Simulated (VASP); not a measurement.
# Re2F (P4/nmm) in VASP: further runs, part 2 of 2

VASP 6.6.1. Earlier steps stand in the parts before.

### 3 Relaxation of cell and atoms, PBE

This run uses another cell than the first one, of 12.13 Å³/atom.

INCAR reads:

```
SYSTEM = Re2F
PREC = Accurate
ENCUT = 600
EDIFF = 1E-7
ISMEAR = 0
SIGMA = 0.1
LREAL = .False.
LASPH = .True.
NELM = 60
ALGO = Normal
ISIF = 3
LWAVE = .False.
LCHARG = .False.
GGA = PE
IBRION = 2
NSW = 90
EDIFFG = -0.04
```

KPOINTS reads:

```
Automatic mesh
0
Gamma
  6 6 4
  0 0 0
```

POSCAR reads:

```
Re2F
1.0
    3.6263029767      0.0000000000      0.0000000000
    0.0000000000      3.6263029767      0.0000000000
    0.0000000000      0.0000000000      5.5330188955
Re F
4 2
Direct
    0.0000000000      0.0000000000      0.0000000000
    0.5000000000      0.5000000000      0.0000000000
    0.0000000000      0.5000000000      0.2700000000
    0.5000000000      0.0000000000      0.7300000000
    0.0000000000      0.5000000000      0.7000000000
    0.5000000000      0.0000000000      0.3000000000
```

Potentials or basis: VASP PAW PBE potentials, release 64 (Re, F).

On the command line:

```sh
$ cat potpaw_PBE.64/Re/POTCAR potpaw_PBE.64/F/POTCAR > POTCAR
$ mpirun -np 1 vasp_std > vasp.out
```

OUTCAR:

```text
SYSTEM = Re2F
   PREC = Accurate
   ENCUT = 600
   EDIFF = 1E-7
   ISMEAR = 0
   LREAL = .False.
   LASPH = .True.
   NELM = 60
   ISIF = 3
   GGA = PE
   IBRION = 2
   NSW = 90
   EDIFFG = -0.04

 ion  position               nearest neighbor table
   1  0.000  0.000  0.000-   3 2.35   4 2.35   3 2.35   4 2.35   5 2.46   5 2.46   6 2.46   6 2.46
                             2 2.56   2 2.56   2 2.56   2 2.56
   2  0.500  0.500  0.000-   3 2.35   4 2.35   4 2.35   3 2.35   5 2.46   6 2.46   6 2.46   5 2.46
                             1 2.56   1 2.56   1 2.56   1 2.56
   3  0.000  0.500  0.270-   1 2.35   2 2.35   1 2.35   2 2.35   5 2.38   6 2.57   6 2.57   6 2.57
                             6 2.57
   4  0.500  0.000  0.730-   1 2.35   2 2.35   2 2.35   1 2.35   6 2.38   5 2.57   5 2.57   5 2.57
                             5 2.57
   5  0.000  0.500  0.700-   3 2.38   2 2.46   1 2.46   1 2.46   2 2.46   4 2.57   4 2.57   4 2.57
                             4 2.57
   6  0.500  0.000  0.300-   4 2.38   2 2.46   1 2.46   2 2.46   1 2.46   3 2.57   3 2.57   3 2.57
                             3 2.57

  LATTYP: Found a simple tetragonal cell.
 ALAT       =     3.6263029767
 C/A-ratio  =     1.5258016032

  Lattice vectors:

 A1 = (   3.6263029767,   0.0000000000,   0.0000000000)
 A2 = (   0.0000000000,   3.6263029767,   0.0000000000)
 A3 = (   0.0000000000,   0.0000000000,   5.5330188955)

Analysis of symmetry for initial positions (statically):
=====================================================================
 Subroutine PRICEL returns:
 Original cell was already a primitive cell.

 Routine SETGRP: Setting up the symmetry group for a
 simple tetragonal supercell.

 Subroutine GETGRP returns: Found 16 space group operations
 (whereof  8 operations were pure point group operations)
 out of a pool of 16 trial point group operations.

The static configuration has the point symmetry D_2d.
 The point group associated with its full space group is D_4h.

Analysis of symmetry for dynamics (positions and initial velocities):
=====================================================================
 Subroutine PRICEL returns:
 Original cell was already a primitive cell.

 Routine SETGRP: Setting up the symmetry group for a
 simple tetragonal supercell.

 Subroutine GETGRP returns: Found 16 space group operations
[... 133 lines left out ...]
  volume/ion in A,a.u.               =      12.13        81.83
  Fermi-wavevector in a.u.,A,eV,Ry     =   1.363100  2.575886 25.280203  1.858042
  Thomas-Fermi vector in A             =   2.489533
   LORBIT       =      0    0 simple, 1 ext, 2 COOP (PROOUT), +10 PAW based schemes
   GGA     = PE    functional components
   LHFCALC =     F    Hartree Fock is set to
   AEXX    =    0.0000 exact exchange contribution
   IVDW    =     0    specifies the selected vdW correction
   LEPSILON=     F    determine dielectric tensor
   LRPA    =     F    only Hartree local field effects (RPA)
 conjugate gradient relaxation of ions
 non-spin polarized calculation
 Gauss-broadening in eV      SIGMA  =   0.10
  energy-cutoff  :      600.00
  volume of cell :       72.76
 maximum number of plane-waves:      2468
 NGX is ok and might be reduce to    30

--------------------------------------- Ionic step        1  -------------------------------------------

 number of electron      41.9999983 magnetization

 Free energy of the ion-electron system (eV)
  ---------------------------------------------------
  ext. energy  EPLUGINS =         0.00000000
  ---------------------------------------------------
  free energy    TOTEN  =       -46.76795889 eV

  energy without entropy =      -46.74352683  energy(sigma->0) =      -46.75574286

------------------------ aborting loop because EDIFF is reached ----------------------------------------

  FORCE on cell =-STRESS in cart. coord.  units (eV):
  Direction    XX          YY          ZZ          XY          YZ          ZX
  --------------------------------------------------------------------------------------
  -------------------------------------------------------------------------------------
  Total       45.5810962     45.5810962     31.1997737      0.0000000      0.0000000      0.0000000
  in kB     1003.7025369   1003.7025369    687.0236701      0.0000000      0.0000000      0.0000000
  external PRESSURE =     898.1429146 kB  Pullay stress =       0.0000000 kB
[... 1464 lines left out ...]
     24       3.7964      0.00000
     25       4.7448      0.00000

 [... further k-points ...]

[... ionic steps 4 to 33 ...]

--------------------------------------- Ionic step       34  -------------------------------------------

 number of electron      41.9999980 magnetization

------------------------ aborting loop because EDIFF is reached ----------------------------------------
[... 75 lines left out ...]
--------------------------------------- Ionic step       36  -------------------------------------------

 number of electron      41.9999979 magnetization

 Free energy of the ion-electron system (eV)
  ---------------------------------------------------
  ext. energy  EPLUGINS =         0.00000000
  ---------------------------------------------------
  free energy    TOTEN  =       -55.67833037 eV

  energy without entropy =      -55.63405886  energy(sigma->0) =      -55.65619461

 E-fermi :   3.7749     XC(G=0): -10.6991

 val. band max:        3.7696510119   @ k =   0.5000   0.3333   0.0000
 cond. band min:       3.7870244792   @ k =   0.5000   0.0000   0.0000
 fundamental gap:      0.0173734674
 Fermi energy:         3.7748664668
[... 705 lines left out ...]
  FREE ENERGIE OF THE ION-ELECTRON SYSTEM (eV)
  ---------------------------------------------------
  free  energy   TOTEN  =       -55.6783303668 eV

  energy  without entropy=      -55.6340588564  energy(sigma->0) =      -55.65619461

 reached required accuracy - stopping structural energy minimisation
```

OSZICAR:

```text
N       E                     dE             d eps       ncg     rms          rms(c)
DAV:   1     0.471628459600E+03    0.47163E+03   -0.21229E+04  2786   0.230E+03
DAV:   2     0.285760398645E+02   -0.44305E+03   -0.42812E+03  2886   0.924E+02
[... 565 lines left out ...]
DAV:   4    -0.556783440761E+02    0.58520E-03   -0.35125E-03  2841   0.106E+00    0.943E-02
DAV:   5    -0.556783447166E+02   -0.64055E-06   -0.23866E-04  2849   0.175E-01    0.564E-02
DAV:   6    -0.556783378480E+02    0.68686E-05   -0.11680E-04  2881   0.195E-01    0.324E-02
DAV:   7    -0.556783304343E+02    0.74137E-05   -0.42904E-05  2779   0.975E-02    0.549E-03
DAV:   8    -0.556783303225E+02    0.11183E-06   -0.42808E-06  2629   0.326E-02    0.359E-03
DAV:   9    -0.556783303668E+02   -0.44275E-07   -0.93823E-07  1731   0.148E-02
  36 F= -.55678330E+02 E0= -.55656195E+02  d E =-.126198E-02
```

Wall time 56 min (1 thread of Oxide Virtual Turin-like, shared host); peak memory 0.22 GiB.

Results:

| Quantity | Value |
| --- | --- |
| Free energy | -55.6783 eV |
| Relaxed volume | 17.96 Å³/atom |
| Relaxed cell | a = 4.023 Å, b = 4.023 Å, c = 6.659 Å, α = 90.00°, β = 90.00°, γ = 90.00° |
| Space group after relaxing (to 0.1 Å) | P4/nmm (No. 129) |
| Pressure after relaxing | 0.1 GPa |
| Largest force after relaxing | 0.038 eV/Å |
| Band gap on the k mesh | zero (bands 21 and 22 overlap by 1.06 eV) |

Forces on the atoms (eV/Å):
```
Re   0.000  0.000  0.000
Re   0.000  0.000  0.000
Re   0.000  0.000 -0.009
Re   0.000  0.000  0.009
F    0.000  0.000 -0.038
F    0.000  0.000  0.038
```

Final structure:
```xyz
6
Lattice="4.0227 0.0000 0.0000 0.0000 4.0227 0.0000 0.0000 0.0000 6.6595" Properties=species:S:1:pos:R:3 pbc="T T T"
Re    0.0000    0.0000    0.0000
Re    2.0114    2.0114    0.0000
Re    0.0000    2.0114    1.4814
Re    2.0114    0.0000    5.1781
F     0.0000    2.0114    3.4045
F     2.0114    0.0000    3.2550
```

Caveat: the volume moved by over 15 % at a fixed basis, so the end points are rough; spin-orbit coupling is left out, which moves the levels of the heavy elements.

The gap in the log of VASP goes by the Fermi energy; the results here count the filled bands.